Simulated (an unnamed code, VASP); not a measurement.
Mn3Si in VASP and in the unnamed code

INCAR

```
PREC = Accurate
ENCUT = 520
EDIFF = 1E-6
ISMEAR = -1
SIGMA = 0.05
LREAL = False
LASPH = True
NELM = 150
ALGO = Normal
ISIF = 2
LWAVE = False
LCHARG = False
ISPIN = 2
MAGMOM = 4 4 4 0
LORBIT = 11
LMAXMIX = 4
NBANDS = 34
```

KPOINTS

```
Automatic mesh
0
Gamma
  10 10 5
```

The input POSCAR:

```
Mn3Si
1.0
    2.7912010000      0.0000000000      0.0000000000
    0.0000000000      2.7912010000      0.0000000000
    0.0000000000      0.0000000000      5.6843340000
Mn Si
3 1
Direct
    0.5000000000      0.5000000000      0.0000000000
    0.0000000000      0.0000000000      0.2534490000
    0.0000000000      0.0000000000      0.7465510000
    0.5000000000      0.5000000000      0.5000000000
```

Contents of input.yaml:

```yaml
crystal:
  lattice:
    - [2.791201, 0.0, 0.0]
    - [0.0, 2.791201, 0.0]
    - [0.0, 0.0, 5.684334]
  atoms:
    - { symbol: Mn, position: [0.5, 0.5, 0.0], spin: 4.0 }
    - { symbol: Mn, position: [0.0, 0.0, 0.253449], spin: 4.0 }
    - { symbol: Mn, position: [0.0, 0.0, 0.746551], spin: 4.0 }
    - { symbol: Si, position: [0.5, 0.5, 0.5] }
kpoints:
  mp_grid: { grid: [10, 10, 5] }
  band_path:
    path:
      - [0.0, 0.0, 0.0]
      - [0.0, 0.5, 0.0]
      - [0.5, 0.5, 0.0]
      - [0.0, 0.0, 0.0]
      - [0.0, 0.0, 0.5]
      - [0.0, 0.5, 0.5]
      - [0.5, 0.5, 0.5]
      - [0.0, 0.0, 0.5]
    npoints: 10
scf:
  occupations: { method: fermi_dirac, width: 0.05 }
hamiltonian:
  xc: lda
  pseudopotentials: { kind: all_electron, lapw: { basis_error: 0.002 } }
magnetization:
  spin_polarized: true
output:
  forces: true
  stress: true
  eigenvalues: true
```

Alike in both runs: functional LDA; k mesh 10 × 10 × 5; occupations fermi-dirac, width 0.05 eV; collinear spin.

|  | VASP | unnamed code |
| --- | --- | --- |
| version | VASP 6.6.1 | unnamed code |
| potentials or method | VASP PAW LDA potentials, release 64 (Mn_pv, Si), cutoff 520 eV | all-electron LAPW, scalar-relativistic |
| task | single point | band structure |

|  | VASP | unnamed code | unnamed code less VASP |
| --- | --- | --- | --- |
| gap on the k mesh at the Fermi level (eV) | none | none | - |
| pressure (GPa) | -19.2 | -18.8 | +0.43 |
| traceless stress, the component that is largest in VASP (GPa) | 0.83 | 0.62 | -0.213 |
| rms of the force components (eV/Å) | 0.096 | 0.089 | -0.0065 |
| net moment per atom (μB) | 0.23 | 0.25 | +0.027 |
| size of the moment on the site where the two differ most (μB) | 1.12 | 1.35 | +0.232 |

LDA's correlation is that of Perdew and Zunger in VASP and of Perdew and Wang (1992) in the unnamed code. Site moments also hang on the region over which each program counts them. Atom by atom the forces differ by 0.006 eV/Å (rms over components). A gap of «none» marks a metal or a gap that the smearing closes. The unnamed code ran all-electron here, and VASP with PAW potentials.

Cost of the runs:

- unnamed code: 38 s of wall time on 4 threads of an Arm Neoverse V1, started by `dft run input.yaml --threads 4 --pin off --max-ram 12288MiB --backend cpu --events-out ev --progress --plain --runs-dir out`.

Each time is that of a single run on a host shared with other jobs, which can slow it. A run may also have computed things that aren't shown. The unnamed code was a development build. These times show the scale of the cost.
